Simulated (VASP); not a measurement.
**ScAg3: single point with LDA**

ScAg3:

```
Sc Ag
1.0
     5.14270    0.00000    0.00000
     0.00000    5.14270    0.00000
     0.00000    0.00000    5.14270
Sc Ag
1 3
Cartesian
  0.0000 0.0000 0.0000
  2.5713 0.0000 0.0000
  0.0000 0.0000 2.5713
  0.0000 2.5713 0.0000
```

```yaml
Program: VASP 6.6.1
Task: single point
Functional: LDA
Potentials_or_basis: VASP PAW LDA potentials, release 64 (Sc_sv, Ag)
Cutoff: 500 eV
k_mesh: 5 × 5 × 5
Occupations: methfessel-paxton, width 0.05 eV
Spin: no spin polarisation
```

| Item | Value |
| --- | --- |
| Pressure | 0.2 GPa |
| Band gap on the k mesh | zero (bands 22 and 23 overlap by 0.33 eV) |

Levels at points of the mesh, in eV from the Fermi level:
| k point | band 19 | band 20 | band 21 | band 22 | band 23 | band 24 | band 25 | band 26 |
| --- | --- | --- | --- | --- | --- | --- | --- | --- |
| (0.00, 0.00, 0.00) | -3.75 | -3.52 | -0.02 | -0.02 | 1.65 | 1.65 | 1.65 | 1.97 |

Wall time 13 s on 1 thread of Intel Xeon 8481C (shared host), peak memory 0.21 GiB.
